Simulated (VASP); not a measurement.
A run of VASP 6.6.1 is set up as follows.

INCAR

```
SYSTEM = Ga4As3N
PREC = Accurate
ENCUT = 700
EDIFF = 1E-6
ISMEAR = -1
SIGMA = 0.05
LREAL = Auto
LASPH = .True.
NELM = 120
ALGO = Normal
ISIF = 2
LWAVE = .False.
LCHARG = .True.
GGA = PS
LELF = .True.
LVHAR = .True.
NBANDS = 326
ISYM = -1
GGA_COMPAT = .False.
KPAR = 1
```

The input KPOINTS:

```
explicit points
1
Reciprocal
  0.25000000   0.25000000   0.25000000 1
```

POSCAR

```
Ga4As3N
1.0
   10.7368349422      0.0000000000      0.0000000000
    0.0000000000     10.7368349422      0.0000000000
    0.0000000000      0.0000000000     10.7368349422
Ga As N
32 24 8
Direct
    0.9719610000      0.0052150000      0.9976180000
    0.0189360000      0.9769660000      0.4755250000
    0.0356430000      0.4980790000      0.0021110000
    0.9827500000      0.4781340000      0.5244560000
    0.4720820000      0.0254760000      0.9847790000
    0.5102340000      0.0103210000      0.4950430000
    0.4831810000      0.4817980000      0.0131400000
    0.4908980000      0.4999340000      0.5019220000
    0.2547850000      0.2640030000      0.9864130000
    0.2453540000      0.2506370000      0.4990560000
    0.2281790000      0.7310180000      0.0172200000
    0.2256510000      0.7625090000      0.4736200000
    0.7690750000      0.2327220000      0.9821090000
    0.7694020000      0.2654830000      0.5275640000
    0.7724110000      0.7677490000      0.0180330000
    0.7542300000      0.7513220000      0.4990420000
    0.2272240000      0.9806740000      0.2599020000
    0.2623650000      0.0258040000      0.7758700000
    0.2438160000      0.5007480000      0.2121190000
    0.2253250000      0.4773850000      0.7701020000
    0.7718130000      0.9820150000      0.2275820000
    0.7779520000      0.0246790000      0.7684020000
    0.7503050000      0.4997450000      0.2464210000
    0.7687870000      0.4803810000      0.7418770000
    0.0020310000      0.2505100000      0.2503470000
    0.9919070000      0.2582970000      0.7750030000
    0.0155680000      0.7566150000      0.2323390000
    0.0056320000      0.7520550000      0.7482120000
    0.4737470000      0.2694710000      0.2213310000
    0.4791650000      0.2339760000      0.7728530000
    0.5009600000      0.7542980000      0.2444630000
    0.5033970000      0.7490960000      0.7541820000
    0.1233530000      0.1239420000      0.1166400000
    0.1171990000      0.1256950000      0.6328900000
    0.1239860000      0.6179130000      0.6230920000
    0.6245250000      0.1252960000      0.1167460000
    0.6291870000      0.1324560000      0.6408170000
    0.6253770000      0.6258260000      0.1176410000
    0.6320600000      0.6176770000      0.6261920000
    0.3669830000      0.3691760000      0.6371390000
    0.3638890000      0.8759370000      0.1195420000
    0.3694790000      0.8834010000      0.6234680000
    0.8831830000      0.3751680000      0.1142930000
    0.8818130000      0.8828180000      0.6241600000
    0.3674370000      0.1248830000      0.3634000000
    0.3643310000      0.6243560000      0.3607340000
    0.3636150000      0.6165130000      0.8805300000
    0.8775370000      0.1203050000      0.3769400000
    0.8867390000      0.6239550000      0.3724060000
    0.8877110000      0.6216310000      0.8819590000
    0.1240600000      0.3845610000      0.3721680000
    0.1217820000      0.8810510000      0.8856440000
    0.6215280000      0.3689480000      0.3751010000
    0.6250850000      0.3661050000      0.8765570000
    0.6334230000      0.8775050000      0.3669410000
    0.6305740000      0.8907710000      0.8831980000
    0.1277970000      0.6175960000      0.1193680000
    0.3603260000      0.3759440000      0.1090330000
    0.8809790000      0.3692110000      0.6413770000
    0.8861630000      0.8779850000      0.1202210000
    0.3648960000      0.1401470000      0.8833250000
    0.8830620000      0.1313060000      0.8783770000
    0.1261590000      0.3707200000      0.8854740000
    0.1182930000      0.8669290000      0.3586610000
```

Potentials or basis: VASP PAW PBE potentials, release 64 (Ga_d, As, N).

The run is started by

```bash
$ cat potpaw_PBE.64/Ga_d/POTCAR potpaw_PBE.64/As/POTCAR potpaw_PBE.64/N/POTCAR > POTCAR
$ mpirun -np 4 vasp_std > vasp.out
```

Problem. Estimate the largest force.

Solution. 0.029 eV/Å.

Problem. Predict the pressure.

Solution. 0.1 GPa.

Forces on the atoms (eV/Å):
```
Ga  -0.018  0.001 -0.003
Ga   0.026 -0.006 -0.008
Ga   0.017  0.008  0.005
Ga  -0.011 -0.006  0.010
Ga  -0.008  0.011 -0.010
Ga   0.004 -0.001 -0.005
Ga  -0.008 -0.008  0.003
Ga  -0.002  0.005  0.007
Ga   0.001  0.011 -0.007
Ga   0.007  0.001  0.000
Ga  -0.013 -0.011  0.012
Ga  -0.001  0.006 -0.003
Ga   0.012 -0.008 -0.010
Ga   0.016  0.012 -0.002
Ga   0.009  0.008  0.002
Ga   0.003 -0.003  0.002
Ga  -0.015 -0.011  0.012
Ga   0.004  0.013  0.007
Ga  -0.003 -0.002 -0.018
Ga  -0.001 -0.021  0.010
Ga   0.006  0.000 -0.019
Ga   0.011  0.009  0.015
Ga   0.003 -0.003  0.017
Ga   0.010 -0.015 -0.004
Ga   0.006 -0.006  0.003
Ga  -0.006  0.009  0.004
Ga   0.002 -0.002 -0.008
Ga   0.005  0.000  0.009
Ga  -0.009  0.008 -0.008
Ga  -0.014 -0.016  0.019
Ga  -0.007  0.005  0.010
Ga   0.000 -0.004  0.008
As   0.006 -0.011 -0.006
As   0.003 -0.008 -0.009
As  -0.002  0.001 -0.013
As   0.013 -0.011  0.008
As  -0.008  0.008 -0.003
As  -0.008  0.002 -0.003
As  -0.006  0.005 -0.003
As  -0.001 -0.001 -0.001
As  -0.005  0.005 -0.003
As  -0.002 -0.004  0.000
As  -0.005  0.004 -0.003
As  -0.007  0.000 -0.002
As   0.006 -0.003 -0.004
As  -0.002  0.001 -0.002
As  -0.001 -0.013 -0.003
As  -0.009 -0.004  0.001
As   0.005  0.001  0.001
As  -0.005  0.000 -0.001
As  -0.003  0.008 -0.005
As   0.001  0.004 -0.002
As   0.000 -0.002  0.002
As   0.003  0.003 -0.004
As  -0.013  0.005  0.001
As   0.006 -0.003  0.001
N    0.015 -0.010 -0.012
N    0.003  0.010 -0.005
N   -0.010  0.015 -0.001
N   -0.004  0.009 -0.004
N    0.006 -0.003  0.001
N   -0.017 -0.004  0.014
N    0.000  0.009 -0.001
N    0.010  0.007  0.010
```

Caveat: the PAW data sets were made with another functional, which shifts forces and pressure a little.

The PBEsol single point behind this (64 atoms in its input) took 7.1 min (wall time) on 4 MPI ranks of Intel Xeon 6975P-C (Granite Rapids). The host was shared with other jobs, which can slow a run.
